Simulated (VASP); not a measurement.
# W3N4 (Pm-3m) in VASP: a series of runs

The runs below take W3N4 through single point, with PBE.

Program: VASP 6.6.1. These are calculated values, not measurements. Logs are shortened: lines on timing, memory, paths and dates and some standing lists are left out, and cuts for length are marked.

## (1) The cell of the first run

The structure is cubic, space group Pm-3m (No. 221). The conventional cell has a = 4.122 Å, b = 4.122 Å, c = 4.122 Å, α = 90.00°, β = 90.00°, γ = 90.00°. Within 2.7 Å of W (site symmetry 4/mmm) lie 6 N at 2.06 Å. Within 2.7 Å of N (site symmetry m-3m) lie 6 W at 2.06 Å. N (site symmetry 4/mmm) has 4 W at 2.06 Å within 2.7 Å.

## (2) Single point, PBE

File INCAR:

```
SYSTEM = W3N4
PREC     = Accurate       ! precision mode
ENCUT    = 600            ! plane-wave cutoff, eV
EDIFF    = 1E-6           ! SCF threshold, eV
ISMEAR   = 0              ! smearing method
SIGMA    = 0.4            ! smearing width, eV
LREAL    = .False.        ! projectors in reciprocal space
LASPH    = .True.         ! aspherical terms in the spheres
NELM     = 120            ! most SCF steps
ALGO     = Normal         ! electronic algorithm
ISIF     = 2              ! what is computed and relaxed
LWAVE    = .False.        ! write WAVECAR
LCHARG   = .False.        ! write CHGCAR
GGA      = PE             ! functional
NBANDS   = 40             ! bands
GGA_COMPAT= .False.
```

File KPOINTS:

```
regular mesh
0
Gamma
  5 5 5
  0 0 0
```

File POSCAR:

```
W3N4
1.0
    4.1220000000      0.0000000000      0.0000000000
    0.0000000000      4.1220000000      0.0000000000
    0.0000000000      0.0000000000      4.1220000000
W N
3 4
Direct
    0.5000000000      0.5000000000      0.0000000000
    0.0000000000      0.5000000000      0.5000000000
    0.5000000000      0.0000000000      0.5000000000
    0.5000000000      0.5000000000      0.5000000000
    0.5000000000      0.0000000000      0.0000000000
    0.0000000000      0.5000000000      0.0000000000
    0.0000000000      0.0000000000      0.5000000000
```

Potentials or basis: VASP PAW PBE potentials, release 64 (W_sv, N).

On the command line:

```console
$ cat potpaw_PBE.64/W_sv/POTCAR potpaw_PBE.64/N/POTCAR > POTCAR
$ mpirun -np 1 vasp_std > vasp.out
```

OUTCAR:

```text
SYSTEM = W3N4
   PREC = Accurate
   ENCUT = 600
   EDIFF = 1E-6
   ISMEAR = 0
   LREAL = .False.
   LASPH = .True.
   NELM = 120
   ISIF = 2
   GGA = PE

 ion  position               nearest neighbor table
   1  0.500  0.500  0.000-   4 2.06   5 2.06   6 2.06   4 2.06   5 2.06   6 2.06   3 2.91   3 2.91
                             3 2.91   2 2.91   3 2.91   2 2.91   2 2.91   2 2.91
   2  0.000  0.500  0.500-   4 2.06   6 2.06   7 2.06   6 2.06   7 2.06   4 2.06   3 2.91   3 2.91
                             1 2.91   1 2.91   3 2.91   1 2.91   1 2.91   3 2.91
   3  0.500  0.000  0.500-   4 2.06   5 2.06   7 2.06   5 2.06   4 2.06   7 2.06   2 2.91   1 2.91
                             2 2.91   1 2.91   1 2.91   2 2.91   1 2.91   2 2.91
   4  0.500  0.500  0.500-   1 2.06   2 2.06   3 2.06   1 2.06   3 2.06   2 2.06
   5  0.500  0.000  0.000-   1 2.06   3 2.06   3 2.06   1 2.06
   6  0.000  0.500  0.000-   1 2.06   2 2.06   2 2.06   1 2.06
   7  0.000  0.000  0.500-   2 2.06   3 2.06   2 2.06   3 2.06

  LATTYP: Found a simple cubic cell.
 ALAT       =     4.1220000000

  Lattice vectors:

 A1 = (   4.1220000000,   0.0000000000,   0.0000000000)
 A2 = (   0.0000000000,   4.1220000000,   0.0000000000)
 A3 = (   0.0000000000,   0.0000000000,   4.1220000000)

Analysis of symmetry for initial positions (statically):
=====================================================================
 Subroutine PRICEL returns:
 Original cell was already a primitive cell.

 Routine SETGRP: Setting up the symmetry group for a
 simple cubic supercell.

 Subroutine GETGRP returns: Found 48 space group operations
 (whereof 48 operations were pure point group operations)
 out of a pool of 48 trial point group operations.

The static configuration has the point symmetry O_h .

Analysis of symmetry for dynamics (positions and initial velocities):
=====================================================================
 Subroutine PRICEL returns:
 Original cell was already a primitive cell.

 Routine SETGRP: Setting up the symmetry group for a
 simple cubic supercell.

 Subroutine GETGRP returns: Found 48 space group operations
 (whereof 48 operations were pure point group operations)
 out of a pool of 48 trial point group operations.

The dynamic configuration has the point symmetry O_h .

 Subroutine INISYM returns: Found 48 space group operations
 (whereof 48 operations are pure point group operations),
 and found     1 'primitive' translations

----------------------------------------------------------------------------------------

                                     Primitive cell

  volume of cell :      70.0364

  direct lattice vectors                    reciprocal lattice vectors
     4.122000000  0.000000000  0.000000000     0.242600679  0.000000000  0.000000000
     0.000000000  4.122000000  0.000000000     0.000000000  0.242600679  0.000000000
     0.000000000  0.000000000  4.122000000     0.000000000  0.000000000  0.242600679

  length of vectors
     4.122000000  4.122000000  4.122000000     0.242600679  0.242600679  0.242600679

  position of ions in fractional coordinates (direct lattice)
     0.500000000  0.500000000  0.000000000
     0.000000000  0.500000000  0.500000000
     0.500000000  0.000000000  0.500000000
     0.500000000  0.500000000  0.500000000
     0.500000000  0.000000000  0.000000000
     0.000000000  0.500000000  0.000000000
     0.000000000  0.000000000  0.500000000

  ion indices of the primitive-cell ions
   primitive index   ion index
                 1           1
                 2           2
                 3           3
                 4           4
                 5           5
                 6           6
                 7           7

----------------------------------------------------------------------------------------

 KPOINTS: regular mesh

Automatic generation of k-mesh.
 Grid dimensions read from file:
 generate k-points for:    5    5    5

 Generating k-lattice:

  Cartesian coordinates                     Fractional coordinates (reciprocal lattice)
     0.048520136  0.000000000  0.000000000     0.200000000  0.000000000  0.000000000
     0.000000000  0.048520136  0.000000000     0.000000000  0.200000000  0.000000000
     0.000000000  0.000000000  0.048520136     0.000000000  0.000000000  0.200000000

  Length of vectors
     0.048520136  0.048520136  0.048520136

  Shift w.r.t. Gamma in fractional coordinates (k-lattice)
     0.000000000  0.000000000  0.000000000

 Subroutine IBZKPT returns following result:
 ===========================================

 Found     10 irreducible k-points:

 Following reciprocal coordinates:
            Coordinates               Weight
  0.000000  0.000000  0.000000      1.000000
  0.200000  0.000000  0.000000      6.000000
  0.400000  0.000000  0.000000      6.000000
  0.200000  0.200000  0.000000     12.000000
  0.400000  0.200000  0.000000     24.000000
  0.400000  0.400000  0.000000     12.000000
  0.200000  0.200000  0.200000      8.000000
  0.400000  0.200000  0.200000     24.000000
  0.400000  0.400000  0.200000     24.000000
  0.400000  0.400000  0.400000      8.000000
   k-points           NKPTS =     10   k-points in BZ     NKDIM =     10   number of bands    NBANDS=     40
   number of dos      NEDOS =    301   number of ions     NIONS =      7
   total plane-waves  NPLWV =  46656
   dimension x,y,z NGX =    36 NGY =   36 NGZ =   36
   dimension x,y,z NGXF=    72 NGYF=   72 NGZF=   72
   ions per type =               3   4
   NGX,Y,Z   is equivalent  to a cutoff of  14.52, 14.52, 14.52 a.u.
   NGXF,Y,Z  is equivalent  to a cutoff of  29.04, 29.04, 29.04 a.u.
 SYSTEM =  W3N4
   PREC   = accura    normal or accurate (medium, high low for compatibility)
   ISTART =      0    job   : 0-new  1-cont  2-samecut
   ICHARG =      2    charge: 1-file 2-atom 10-const
   ISPIN  =      1    spin polarized calculation?
   LNONCOLLINEAR =      F non collinear calculations
   LSORBIT =      F    spin-orbit coupling
   LASPH  =      T    aspherical Exc in radial PAW
   ENCUT  =  600.0 eV  44.10 Ry    6.64 a.u.   8.23  8.23  8.23*2*pi/ulx,y,z
   NELM   =    120;   NELMIN=  2; NELMDL= -5     # of ELM steps
   EDIFF  = 0.1E-05   stopping-criterion for ELM
   LREAL  =      F    real-space projection
   EDIFFG = 0.1E-04   stopping-criterion for IOM
   NSW    =      0    number of steps for IOM
   IBRION =     -1    ionic relax: 0-MD 1-quasi-New 2-CG
   NFREE  =      0    steps in history (QN), initial steepest desc. (CG)
   ISIF   =      2    stress and relaxation
   ISYM   =      2    0-nonsym 1-usesym 2-fastsym
   POTIM  = 0.5000    time-step for ionic-motion
   TEBEG  =    0.0;   TEEND  =   0.0 temperature during run
   PSTRESS=    0.0 pullay stress
   NELECT =      62.0000    total number of electrons
   NUPDOWN=      -1.0000    fix difference up-down
   EMIN   =  10.00;   EMAX   =-10.00  energy-range for DOS
   EFERMI =   0.00;   METHOD = LEGACY
   ISMEAR =     0;   SIGMA  =   0.40  broadening in eV -4-tet -1-fermi 0-gaus
   EFERMI_NEDOS =   21; number of points for ismear=-14 and -15
   IALGO  =     38    algorithm
   IMIX   =      4    mixing-type and parameters
     AMIX     =   0.40;   BMIX     =  1.00
     AMIX_MAG =   1.60;   BMIX_MAG =  1.00
  volume/ion in A,a.u.               =      10.01        67.52
  Fermi-wavevector in a.u.,A,eV,Ry     =   1.571921  2.970500 33.619124  2.470936
  Thomas-Fermi vector in A             =   2.673433
   LORBIT       =      0    0 simple, 1 ext, 2 COOP (PROOUT), +10 PAW based schemes
   GGA     = PE    functional components
   LHFCALC =     F    Hartree Fock is set to
   AEXX    =    0.0000 exact exchange contribution
   IVDW    =     0    specifies the selected vdW correction
   LEPSILON=     F    determine dielectric tensor
   LRPA    =     F    only Hartree local field effects (RPA)
 non-spin polarized calculation
 Gauss-broadening in eV      SIGMA  =   0.40
  energy-cutoff  :      600.00
  volume of cell :       70.04
 maximum number of plane-waves:      2356
 NGX is ok and might be reduce to    36

 number of electron      62.0000003 magnetization

 Free energy of the ion-electron system (eV)
  ---------------------------------------------------
  ext. energy  EPLUGINS =         0.00000000
  ---------------------------------------------------
  free energy    TOTEN  =       -72.38175218 eV

  energy without entropy =      -72.27631779  energy(sigma->0) =      -72.32903499

 E-fermi :  11.4910     XC(G=0): -13.3803

 val. band max:       11.4836022938   @ k =   0.2000   0.0000   0.0000
 cond. band min:      11.6318628966   @ k =   0.4000   0.0000   0.0000
 fundamental gap:      0.1482606028
 Fermi energy:        11.4910490801

 k-point     1 :       0.0000    0.0000    0.0000
  band No.  band energies     occupation
      1     -64.1737      2.00000
      2     -64.0851      2.00000
      3     -64.0851      2.00000
      4     -28.8901      2.00000
      5     -28.8901      2.00000
      6     -28.8901      2.00000
[... 32 lines left out ...]
     39      14.5747      0.00000
     40      14.5747      0.00000

 k-point     2 :       0.2000    0.0000    0.0000
  band No.  band energies     occupation
      1     -64.1663      2.00000
      2     -64.0925      2.00000
      3     -64.0851      2.00000
      4     -28.8571      2.00000
      5     -28.8571      2.00000
      6     -28.8392      2.00000
[... 32 lines left out ...]
     39      14.2379      0.00000
     40      14.5780      0.00000

 k-point     3 :       0.4000    0.0000    0.0000
  band No.  band energies     occupation
      1     -64.1490      2.00000
      2     -64.1097      2.00000
      3     -64.0850      2.00000
      4     -28.7933      2.00000
      5     -28.7933      2.00000
      6     -28.7083      2.00000
[... 32 lines left out ...]
     39      14.5832      0.00000
     40      14.8800      0.00000

 k-point     4 :       0.2000    0.2000    0.0000
  band No.  band energies     occupation
      1     -64.1594      2.00000
      2     -64.0953      2.00000
      3     -64.0891      2.00000
      4     -28.9141      2.00000
      5     -28.8227      2.00000
      6     -28.7178      2.00000
[... 32 lines left out ...]
     39      14.3940      0.00000
     40      15.1845      0.00000

 k-point     5 :       0.4000    0.2000    0.0000
  band No.  band energies     occupation
      1     -64.1432      2.00000
      2     -64.1098      2.00000
      3     -64.0905      2.00000
      4     -28.9088      2.00000
      5     -28.7545      2.00000
      6     -28.5899      2.00000
[... 32 lines left out ...]
     39      15.0147      0.00000
     40      15.9503      0.00000

 k-point     6 :       0.4000    0.4000    0.0000
  band No.  band energies     occupation
      1     -64.1288      2.00000
      2     -64.1115      2.00000
      3     -64.1028      2.00000
      4     -28.9927      2.00000
      5     -28.7025      2.00000
      6     -28.6720      2.00000
[... 32 lines left out ...]
     39      15.3251      0.00000
     40      15.5951      0.00000

 k-point     7 :       0.2000    0.2000    0.2000
  band No.  band energies     occupation
      1     -64.1532      2.00000
      2     -64.0952      2.00000
      3     -64.0952      2.00000
      4     -28.9959      2.00000
      5     -28.6944      2.00000
      6     -28.6944      2.00000
[... 32 lines left out ...]
     39      14.7991      0.00000
     40      16.1512      0.00000

 k-point     8 :       0.4000    0.2000    0.2000
  band No.  band energies     occupation
      1     -64.1384      2.00000
      2     -64.1098      2.00000
      3     -64.0950      2.00000
      4     -29.0370      2.00000
      5     -28.6312      2.00000
      6     -28.6061      2.00000
[... 32 lines left out ...]
     39      16.5875      0.00000
     40      16.7111      0.00000

 k-point     9 :       0.4000    0.4000    0.2000
  band No.  band energies     occupation
      1     -64.1263      2.00000
      2     -64.1115      2.00000
      3     -64.1052      2.00000
      4     -29.1423      2.00000
      5     -28.7035      2.00000
      6     -28.5893      2.00000
[... 32 lines left out ...]
     39      17.1857      0.00000
     40      17.3061      0.00000

 k-point    10 :       0.4000    0.4000    0.4000
  band No.  band energies     occupation
      1     -64.1199      2.00000
      2     -64.1114      2.00000
      3     -64.1114      2.00000
      4     -29.2879      2.00000
      5     -28.7058      2.00000
      6     -28.7001      2.00000
[... 32 lines left out ...]
     39      18.4630      0.00000
     40      18.5262      0.00000

------------------------ aborting loop because EDIFF is reached ----------------------------------------

  FORCE on cell =-STRESS in cart. coord.  units (eV):
  Direction    XX          YY          ZZ          XY          YZ          ZX
  --------------------------------------------------------------------------------------
  -------------------------------------------------------------------------------------
  Total       12.4300631     12.4300631     12.4300631      0.0000000      0.0000000     -0.0000000
  in kB      284.3543994    284.3543994    284.3543994      0.0000000      0.0000000     -0.0000000
  external PRESSURE =     284.3543994 kB  Pullay stress =       0.0000000 kB

 VOLUME and BASIS-vectors are now :
 -----------------------------------------------------------------------------
  energy-cutoff  :      600.00
  volume of cell :       70.04
      direct lattice vectors                 reciprocal lattice vectors
     4.122000000  0.000000000  0.000000000     0.242600679  0.000000000  0.000000000
     0.000000000  4.122000000  0.000000000     0.000000000  0.242600679  0.000000000
     0.000000000  0.000000000  4.122000000     0.000000000  0.000000000  0.242600679

 POSITION                                       TOTAL-FORCE (eV/Angst)
 -----------------------------------------------------------------------------------
      2.06100      2.06100      0.00000         0.000000      0.000000      0.000000
      0.00000      2.06100      2.06100         0.000000      0.000000      0.000000
      2.06100      0.00000      2.06100         0.000000      0.000000      0.000000
      2.06100      2.06100      2.06100         0.000000      0.000000      0.000000
      2.06100      0.00000      0.00000         0.000000      0.000000      0.000000
      0.00000      2.06100      0.00000         0.000000      0.000000      0.000000
      0.00000      0.00000      2.06100         0.000000      0.000000      0.000000
 -----------------------------------------------------------------------------------
    total drift:                                0.000000      0.000000      0.000000

  FREE ENERGIE OF THE ION-ELECTRON SYSTEM (eV)
  ---------------------------------------------------
  free  energy   TOTEN  =       -72.3817521849 eV

  energy  without entropy=      -72.2763177920  energy(sigma->0) =      -72.32903499
```

Wall time 42 s (1 thread of Intel Xeon 8481C, shared host); peak memory 0.21 GiB.

Results:

* Free energy: -72.3818 eV
* Pressure: 28.4 GPa
* Band gap on the k mesh: zero (bands 31 and 32 overlap by 1.91 eV)

Caveat: the cell stands under pressure; so wide a smearing shifts energies and pressures; spin-orbit coupling is left out, which moves the levels of the heavy elements.

## (3) Single point, PBE

File INCAR:

```
SYSTEM = W3N4
PREC = Accurate ; ENCUT = 600
EDIFF = 1E-6 ; ISMEAR = 0
SIGMA = 0.1 ; LREAL = .False.
LASPH = .True. ; NELM = 120
ALGO = Normal ; ISIF = 2
LWAVE = .False. ; LCHARG = .False.
GGA = PE ; NBANDS = 40
GGA_COMPAT = .False.
```

File KPOINTS:

```
Automatic mesh
0
Gamma
  5 5 5
  0 0 0
```

POSCAR is that of step 2.

Potentials or basis: VASP PAW PBE potentials, release 64 (W_sv, N).

On the command line:

```console
$ cat potpaw_PBE.64/W_sv/POTCAR potpaw_PBE.64/N/POTCAR > POTCAR
$ mpirun -np 1 vasp_std > vasp.out
```

It took 22 s on 1 thread of Intel Xeon 8481C, shared host; peak memory 0.21 GiB.

Results (log left out):

- Free energy: -72.3460 eV
- Pressure: 28.3 GPa
- Band gap on the k mesh: zero (bands 31 and 32 overlap by 1.92 eV)

Levels at points of the mesh, in eV from the Fermi level:
```csv
k point,band 29,band 30,band 31,band 32,band 33,band 34
"(0.00, 0.00, 0.00)",-2.23,-2.23,-2.23,-0.89,-0.89,-0.89
```

Caveat: the cell stands under pressure; spin-orbit coupling is left out, which moves the levels of the heavy elements.

[end of part 1 of 2]

The gap in the log of VASP goes by the Fermi energy; the results here count the filled bands.